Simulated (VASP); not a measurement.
# Bi2B3Br: relaxation of cell and atoms with PBE

Crystal: Bi2B3Br.

```
B Bi Br
1.0
     3.30368    1.90738    3.54180
    -3.30368    1.90738    3.54180
     0.00000   -3.81476    3.54180
B Bi Br
3 2 1
Direct
  0.14456 0.78791 0.14456
  0.14456 0.14456 0.78791
  0.78791 0.14456 0.14456
  0.35061 0.35061 0.35061
  0.77944 0.77944 0.77944
  0.08245 0.08245 0.08245
```

The cell was generated, and may not be a known phase.

```
Program                : VASP 6.6.1
Task                   : relaxation of cell and atoms
Functional             : PBE
Potentials or basis    : VASP PAW PBE potentials, release 64 (B_h, Bi_d, Br)
Cutoff                 : 1230 eV
k mesh                 : 3 × 3 × 3
Occupations            : gaussian, width 0.1 eV
Spin                   : no spin polarisation
Dipole correction      : no
Further INCAR settings : ALGO = Normal; EDIFF = 1e-07; IBRION = 2; EDIFFG = -0.04; NSW = 90; ISIF = 3
```

| Quantity | Value |
| --- | --- |
| Relaxed volume | 22.91 Å³/atom |
| Relaxed cell | a = 5.364 Å, b = 5.364 Å, c = 5.364 Å, α = 72.98°, β = 72.98°, γ = 72.98° |
| Space group after relaxing (to 0.1 Å) | R3m (No. 160) |
| Pressure after relaxing | 0.0 GPa |
| Largest force after relaxing | 0.040 eV/Å |
| Band gap on the k mesh | zero (bands 23 and 24 overlap by 0.55 eV) |

Forces in eV/Å, atoms in the order of the input:
```
B   -0.030  0.018  0.013
B    0.000 -0.035  0.013
B    0.030  0.018  0.013
Bi   0.000  0.000  0.012
Bi   0.000  0.000 -0.040
Br   0.000  0.000 -0.010
```

Stress tensor (GPa, compression positive):
```
 0.03  0.00  0.00
 0.00  0.03  0.00
 0.00  0.00 -0.05
```

Final structure:
```xyz
6
Lattice="3.1899 1.8417 3.8993 -3.1899 1.8417 3.8993 0.0000 -3.6834 3.8993" Properties=species:S:1:pos:R:3 pbc="T T T"
B    -1.8309    1.0571    3.6739
B     0.0000   -2.1141    3.6739
B     1.8309    1.0571    3.6739
Bi    0.0000    0.0000    4.8929
Bi    0.0000    0.0000    9.6017
Br    0.0000    0.0000    1.2663
```

Levels at points of the mesh, in eV from the Fermi level:
```csv
k point,band 20,band 21,band 22,band 23,band 24,band 25,band 26,band 27
"(0.00, 0.00, 0.00)",-2.27,-2.27,-1.90,0.10,0.10,0.67,0.67,0.89
```

It took 35 min on 1 thread of AMD EPYC 7R43 64-Core Processor (Zen 3), on a shared host, peak memory 0.56 GiB.

Caveat: the k points lie up to 0.42 Å⁻¹ apart in the final cell, too coarse for converged energies and pressures of a metal; spin-orbit coupling is left out, which moves the levels of the heavy elements.
